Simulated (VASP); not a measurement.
# PaGePt (P-6m2) in VASP: notebook, part 2 of 2

VASP 6.6.1. The steps go on from the part before.

## Step 4: Single point, PBEsol, collinear spin

This run uses another cell than the first one, of 19.46 Å³/atom.

INCAR

```
SYSTEM = PaGePt
ALGO = Normal ; EDIFF = 1E-6
ENCUT = 520 ; GGA = PS
ISIF = 2 ; ISMEAR = 0
ISPIN = 2 ; LASPH = .TRUE.
LCHARG = .TRUE. ; LELF = .TRUE.
LMAXMIX = 6 ; LORBIT = 11
LREAL = .FALSE. ; LVHAR = .TRUE.
LWAVE = .FALSE. ; MAGMOM = 0.05 0 0
NBANDS = 30 ; NELM = 150
PREC = Accurate ; SIGMA = 0.05
```

KPOINTS

```
k-points
0
G
  8 8 8
  0 0 0
```

POSCAR

```
PaGePt
1.0
    4.3066533082      0.0000000000      0.0000000000
   -2.1533266541      3.7296711702      0.0000000000
    0.0000000000      0.0000000000      3.6352055460
Pa Pt Ge
1 1 1
Direct
    0.0000000000      0.0000000000      0.0000000000
    0.6666666667      0.3333333333      0.5000000000
    0.3333333333      0.6666666667      0.5000000000
```

Potentials or basis: VASP PAW PBE potentials, release 64 (Pa, Pt, Ge_d).

Command:

```sh
$ cat potpaw_PBE.64/Pa/POTCAR potpaw_PBE.64/Pt/POTCAR potpaw_PBE.64/Ge_d/POTCAR > POTCAR
$ mpirun -np 1 vasp_std > vasp.out
```

OUTCAR:

```text
SYSTEM = PaGePt
   EDIFF = 1E-6
   ENCUT = 520
   GGA = PS
   ISIF = 2
   ISMEAR = 0
   ISPIN = 2
   LASPH = .TRUE.
   LORBIT = 11
   LREAL = .FALSE.
   NELM = 150
   PREC = Accurate

 ion  position               nearest neighbor table
   1  0.000  0.000  0.000-   2 3.08   3 3.08   2 3.08   3 3.08   2 3.08   2 3.08   3 3.08   3 3.08
                             2 3.08   2 3.08   3 3.08   3 3.08
   2  0.667  0.333  0.500-   3 2.49   3 2.49   3 2.49   1 3.08   1 3.08   1 3.08   1 3.08   1 3.08
                             1 3.08
   3  0.333  0.667  0.500-   2 2.49   2 2.49   2 2.49   1 3.08   1 3.08   1 3.08   1 3.08   1 3.08
                             1 3.08

  LATTYP: Found a hexagonal cell.
 ALAT       =     4.3066533082
 C/A-ratio  =     0.8440905933

  Lattice vectors:

 A1 = (   4.3066533082,   0.0000000000,   0.0000000000)
 A2 = (  -2.1533266541,   3.7296711702,   0.0000000000)
[... 1790 lines left out ...]

 [... further k-points ...]

------------------------ aborting loop because EDIFF is reached ----------------------------------------

  FORCE on cell =-STRESS in cart. coord.  units (eV):
  Direction    XX          YY          ZZ          XY          YZ          ZX
  --------------------------------------------------------------------------------------
  -------------------------------------------------------------------------------------
  Total       -0.0959523     -0.0959523      0.0090633     -0.0000000     -0.0000000      0.0000000
  in kB       -2.6328516     -2.6328516      0.2486894     -0.0000000     -0.0000000      0.0000000
  external PRESSURE =      -1.6723379 kB  Pullay stress =       0.0000000 kB

 VOLUME and BASIS-vectors are now :
 -----------------------------------------------------------------------------
  energy-cutoff  :      520.00
  volume of cell :       58.39
      direct lattice vectors                 reciprocal lattice vectors
     4.306653308  0.000000000  0.000000000     0.232198863  0.134060076  0.000000000
    -2.153326654  3.729671170  0.000000000     0.000000000  0.268120152  0.000000000
     0.000000000  0.000000000  3.635205546     0.000000000  0.000000000  0.275087608

 POSITION                                       TOTAL-FORCE (eV/Angst)
 -----------------------------------------------------------------------------------
      0.00000      0.00000      0.00000        -0.000000      0.000000      0.000000
      2.15333      1.24322      1.81760        -0.000000      0.000000      0.000000
     -0.00000      2.48645      1.81760         0.000000      0.000000      0.000000
 -----------------------------------------------------------------------------------
    total drift:                                0.000003     -0.000002     -0.000000

  FREE ENERGIE OF THE ION-ELECTRON SYSTEM (eV)
  ---------------------------------------------------
  free  energy   TOTEN  =       -24.8069201250 eV

  energy  without entropy=      -24.8019784160  energy(sigma->0) =      -24.80444927

 total charge

# of ion       s       p       d       f       tot
--------------------------------------------------
    1        2.163   5.929   1.224   1.276  10.593
    2        0.774   0.715   8.063   0.000   9.552
    3        1.116   1.339  10.077   0.000  12.533
--------------------------------------------------
tot          4.053   7.984  19.365   1.276  32.677

 magnetization (x)

# of ion       s       p       d       f       tot
--------------------------------------------------
    1        0.000  -0.000   0.000  -0.000   0.000
    2        0.000   0.000  -0.000   0.000  -0.000
    3        0.000  -0.000   0.000   0.000  -0.000
--------------------------------------------------
tot          0.000  -0.000   0.000  -0.000   0.000
```

OSZICAR:

```text
N       E                     dE             d eps       ncg     rms          rms(c)
DAV:   1     0.344485920274E+03    0.34449E+03   -0.15930E+04  7050   0.241E+03
DAV:   2     0.307364039027E+02   -0.31375E+03   -0.29024E+03  6152   0.560E+02
DAV:   3    -0.225151332741E+02   -0.53252E+02   -0.50643E+02  6678   0.147E+02
DAV:   4    -0.261209755026E+02   -0.36058E+01   -0.35752E+01  9004   0.416E+01
DAV:   5    -0.262801794248E+02   -0.15920E+00   -0.15911E+00  8598   0.676E+00    0.442E+01
DAV:   6    -0.261382907964E+02    0.14189E+00   -0.14663E+01  9368   0.218E+01    0.249E+01
DAV:   7    -0.252238426849E+02    0.91445E+00   -0.77063E+00  8326   0.168E+01    0.139E+01
DAV:   8    -0.249020411360E+02    0.32180E+00   -0.28302E+00  9156   0.128E+01    0.828E+00
DAV:   9    -0.248075854436E+02    0.94456E-01   -0.32812E-01  9042   0.379E+00    0.878E-01
DAV:  10    -0.248071491912E+02    0.43625E-03   -0.28467E-02  8854   0.139E+00    0.973E-01
DAV:  11    -0.248073720085E+02   -0.22282E-03   -0.25283E-03  8874   0.369E-01    0.447E-01
DAV:  12    -0.248069794218E+02    0.39259E-03   -0.22152E-03  9406   0.329E-01    0.179E-01
DAV:  13    -0.248069244350E+02    0.54987E-04   -0.15335E-04  8546   0.834E-02    0.693E-02
DAV:  14    -0.248069200428E+02    0.43922E-05   -0.19282E-05  8870   0.241E-02    0.358E-02
DAV:  15    -0.248069201250E+02   -0.82172E-07   -0.64065E-07  4370   0.580E-03
   1 F= -.24806920E+02 E0= -.24804449E+02  d E =-.494171E-02  mag=    -0.0001
```

stdout:

```text
POSCAR found type information on POSCAR PaPtGe
 POSCAR found :  3 types and       3 ions
 scaLAPACK will be used
 -----------------------------------------------------------------------------
|                                                                             |
|                                                                             |
|     You enforced a specific xc type in the INCAR file but a different       |
|     I HOPE YOU KNOW WHAT YOU ARE DOING!                                     |
|                                                                             |
 -----------------------------------------------------------------------------

 LDA part: xc-table for (Slater+PW92), standard interpolation
 POSCAR, INCAR and KPOINTS ok, starting setup
 FFT: planning ... GRIDC
 FFT: planning ... GRID_SOFT
 FFT: planning ... GRID
 WAVECAR not read
 entering main loop
```

Wall time 2.6 min (1 thread of Intel Xeon Platinum 8488C (Sapphire Rapids), shared host); peak memory 0.32 GiB.

What came out:

| Property | Result |
| --- | --- |
| Free energy | -24.8069 eV |
| Pressure | -0.2 GPa |
| Net moment | 0.00 μB per cell |
| Valence electrons inside the program's atomic spheres | Pa 10.59; Pt 9.55; Ge 12.53 |

Stress tensor (GPa, compression positive):
```
-0.26  0.00  0.00
 0.00 -0.26  0.00
 0.00  0.00  0.02
```

Caveat: the PAW data sets were made with another functional, which shifts forces and pressure a little; spin-orbit coupling is left out, which moves the levels of the heavy elements.

## Step 5: Summary

```csv
cell,k mesh,gap on the mesh (eV),pressure (GPa),moment (μB)
"a = 4.099, b = 4.099, c = 4.415 Å, angles 90.0, 90.0, 120.0°, 3 atoms",6 × 6 × 4,none,-4.1,0.76
"a = 4.305, b = 4.305, c = 3.638 Å, angles 90.0, 90.0, 120.0°, 3 atoms",8 × 8 × 8,none,-0.1,0.00
"a = 4.307, b = 4.307, c = 3.635 Å, angles 90.0, 90.0, 120.0°, 3 atoms",8 × 8 × 8,none,-0.2,0.00
```

Alike in all rows: task single point; level PBEsol; potentials or basis VASP PAW PBE potentials, release 64 (Pa, Pt, Ge_d); spin collinear; cutoff (eV) 520; smearing gaussian 0.05 eV.

Caveats: the PAW data sets were made with another functional, which shifts forces and pressure a little; spin-orbit coupling is left out, which moves the levels of the heavy elements; the stress differs along the axes, from -18 to 3 GPa (at least some runs).

Absolute energies hang on the potentials; compare differences alone.
